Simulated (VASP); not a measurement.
**Ga2Ge2Se3: relaxation of cell and atoms with PBE**

Crystal: Ga2Ge2Se3.

```
Ga Ge Se
1.0
     5.76382    0.00000    0.00000
    -2.88191    4.99162    0.00000
     0.00000    0.00000    6.73302
Ga Ge Se
2 2 3
Direct
  0.00000 0.00000 0.71343
  0.00000 0.00000 0.28657
  0.33333 0.66667 0.50000
  0.66667 0.33333 0.50000
  0.75539 0.00000 0.50000
  0.00000 0.75539 0.50000
  0.24461 0.24461 0.50000
```

The cell was generated, and may not be a known phase.

```yaml
Program: VASP 6.6.1
Task: relaxation of cell and atoms
Functional: PBE
Potentials_or_basis: VASP PAW PBE potentials, release 64 (Ga_d, Ge_d, Se)
Cutoff: 600 eV
k_mesh: 3 × 3 × 2
Occupations: gaussian, width 0.15 eV
Spin: no spin polarisation
Dipole_correction: no
Further_INCAR_settings: ALGO = Normal; EDIFF = 1e-07; IBRION = 2; EDIFFG = -0.08; NSW = 36; ISIF = 3
```

- Relaxed volume: 47.22 Å³/atom
- Relaxed cell: a = 7.576 Å, b = 7.576 Å, c = 6.650 Å, α = 90.00°, β = 90.00°, γ = 120.00°
- Space group after relaxing (to 0.1 Å): P-62m (No. 189)
- Energy gained by relaxing: 2894.3 meV/atom
- Ionic steps: 18
- Pressure after relaxing: -0.1 GPa
- Largest force after relaxing: 0.030 eV/Å
- Band gap on the k mesh: zero (bands 36 and 37 overlap by 0.06 eV)

Forces on the atoms (eV/Å):
```
Ga   0.000  0.000  0.012
Ga   0.000  0.000 -0.012
Ge   0.000  0.000  0.000
Ge   0.000  0.000  0.000
Se  -0.030  0.000  0.000
Se   0.015 -0.026  0.000
Se   0.015  0.026  0.000
```

The path:
```csv
step,energy change (eV),largest force (eV/Å),pressure (GPa),volume (Å³)
1,0.0000,19.5509,54.65,193.71
2,-15.1513,1.0297,-2.66,595.21
3,-16.0184,1.0359,-2.35,546.40
4,-16.6188,1.0831,-2.14,510.75
5,-18.7630,1.4419,1.73,327.26
6,-18.7245,1.1985,0.74,348.03
7,-18.7531,1.2949,1.10,339.80
8,-19.4354,1.2742,-0.40,357.17
9,-19.6161,1.2827,-1.61,371.24
10,-19.9943,0.9064,-1.20,350.92
11,-20.1755,0.3893,-0.37,326.62
12,-20.2074,0.2169,0.19,321.29
13,-20.2081,0.1820,0.30,320.35
14,-20.2272,0.1745,0.19,323.46
15,-20.2451,0.2167,-0.02,329.45
16,-20.2458,0.2251,-0.06,330.89
17,-20.2570,0.1010,-0.08,330.73
18,-20.2602,0.0299,-0.10,330.57
```

Final structure:
```
Ga Ge Se
1.0
     7.57615    0.00000    0.00000
    -3.78807    6.56114    0.00000
     0.00000    0.00000    6.65031
Ga Ge Se
2 2 3
Direct
  0.00000 0.00000 0.74684
  0.00000 0.00000 0.25316
  0.33333 0.66667 0.50000
  0.66667 0.33333 0.50000
  0.69616 0.00000 0.50000
  0.00000 0.69616 0.50000
  0.30384 0.30384 0.50000
```

Levels at points of the mesh, in eV from the Fermi level:
| k point | band 32 | band 33 | band 34 | band 35 | band 36 | band 37 | band 38 | band 39 | band 40 | band 41 |
| --- | --- | --- | --- | --- | --- | --- | --- | --- | --- | --- |
| (0.00, 0.00, 0.00) | -2.43 | -2.43 | -1.82 | -1.56 | 0.12 | 0.39 | 1.83 | 1.98 | 1.98 | 2.30 |
| (0.00, 0.00, 0.50) | -2.52 | -2.52 | -2.13 | -0.03 | 0.00 | 0.39 | 0.82 | 2.16 | 2.16 | 2.31 |

Wall time 9.5 min on 1 thread of AMD EPYC 9R45 96-Core Processor (Zen 5) (shared host), peak memory 0.36 GiB.

Caveat: the k points lie up to 0.47 Å⁻¹ apart in the final cell; the volume moved by over 15 % at a fixed basis, so the end points are rough.
